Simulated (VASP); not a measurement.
Wanted: the native input for a VASP 6.6.1 run.

| Item | Value |
| --- | --- |
| Task | single point |
| Functional | PBEsol |
| Potentials or basis | VASP PAW PBE potentials, release 64 (B, N) |
| Cutoff | 520 eV |
| k mesh | 9 × 9 × 1 |
| Occupations | fermi-dirac, width 0.05 eV |
| Spin | no spin polarisation |
| Dipole correction | no |
| Further INCAR settings | ALGO = Normal; EDIFF = 1e-06; NBANDS = 11; NELMDL = -8 |

The structure of BN lies in POSCAR:

```
BN
1.0
    2.5537095763      0.0000000000      0.0000000000
   -1.2768547881      2.2115773669      0.0000000000
    0.0000000000      0.0000000000     15.0000000000
B N
1 1
Direct
    0.3333330000      0.6666670000      0.5000000000
    0.6666670000      0.3333330000      0.5000000000
```

These files were run (other wordings do the same):

INCAR

```
SYSTEM = BN
PREC = Accurate
ENCUT = 520
EDIFF = 1E-6
ISMEAR = -1
SIGMA = 0.05
LREAL = .False.
LASPH = .True.
NELM = 120
ALGO = Normal
ISIF = 2
LWAVE = .False.
LCHARG = .False.
GGA = PS
NBANDS = 11
GGA_COMPAT = .False.
NELMDL = -8
```

KPOINTS

```
Automatic mesh
0
Gamma
  9 9 1
  0 0 0
```

Potentials or basis: VASP PAW PBE potentials, release 64 (B, N).

Launch:

```sh
$ cat potpaw_PBE.64/B/POTCAR potpaw_PBE.64/N/POTCAR > POTCAR
$ mpirun -np 1 vasp_std > vasp.out
```

Results of the run:

```yaml
Band_gap_on_the_k_mesh: 4.49 eV, direct
```

It took 14 s on 1 thread of Intel(R) Xeon(R) Platinum 8375C CPU @ 2.90GHz (Ice Lake), with other jobs on the host, peak memory 0.18 GiB.
